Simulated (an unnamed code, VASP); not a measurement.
# SnO in VASP and in the unnamed code

INCAR

```
PREC = Accurate ; ENCUT = 520
EDIFF = 1E-6 ; ISMEAR = 0
SIGMA = 0.15 ; LREAL = F
LASPH = T ; NELM = 100
ALGO = Normal ; ISIF = 2
LWAVE = F ; LCHARG = F
GGA = PS ; NBANDS = 28
```

Contents of KPOINTS:

```
regular mesh
0
Gamma
  12 12 10
```

Contents of POSCAR:

```
SnO
1.0
    4.1582474000      0.0000000000      0.0000000000
    0.0000000000      3.4457526000      0.0000000000
    0.0000000000      0.0000000000      4.8360000000
Sn O
2 2
Direct
    0.0000000000      0.5000000000      0.2385000000
    0.5000000000      0.0000000000      0.7615000000
    0.0000000000      0.0000000000      0.0000000000
    0.5000000000      0.5000000000      0.0000000000
```

Input for the unnamed code:

```yaml
crystal:
  lattice:
    - [4.1582474, 0.0, 0.0]
    - [0.0, 3.4457526, 0.0]
    - [0.0, 0.0, 4.836]
  atoms:
    - { symbol: Sn, position: [0.0, 0.5, 0.2385] }
    - { symbol: Sn, position: [0.5, 0.0, 0.7615] }
    - { symbol: O, position: [0.0, 0.0, 0.0] }
    - { symbol: O, position: [0.5, 0.5, 0.0] }
basis:
  ecutwfc: 420
kpoints:
  mp_grid: { grid: [12, 12, 10] }
hamiltonian:
  xc: pbesol
scf:
  occupations: { method: gaussian, width: 0.15 }
output:
  forces: true
  stress: true
  eigenvalues: true
```

Change from the starting cell: strain +0.0937 x Voigt [1, -1, 0, 0, 0, 0], atoms carried along.

Alike in both runs: task single point; functional PBEsol; k mesh 12 × 12 × 10; occupations gaussian, width 0.15 eV; no spin polarisation.

|  | VASP | unnamed code |
| --- | --- | --- |
| version | VASP 6.6.1 | unnamed code |
| potentials or method | VASP PAW PBE potentials, release 64 (Sn_d, O) | scalar-relativistic, plane waves, PAW |
| plane-wave cutoff (eV) | 520 | 420 |
| valence electrons in the cell | 40 | 40 |

```tsv
	VASP	unnamed code	unnamed code less VASP
gap on the k mesh at the Fermi level (eV)	none	none	-
pressure (GPa)	4.3	4.0	-0.26
traceless stress, the component that is largest in VASP (GPa)	7.67	7.44	-0.233
rms of the force components (eV/Å)	0.700	0.662	-0.0378
```

VASP's potentials were made for PBE, not for PBEsol. Atom by atom the forces differ by 0.043 eV/Å (rms over components). A gap of «none» marks a metal or a gap that the smearing closes.
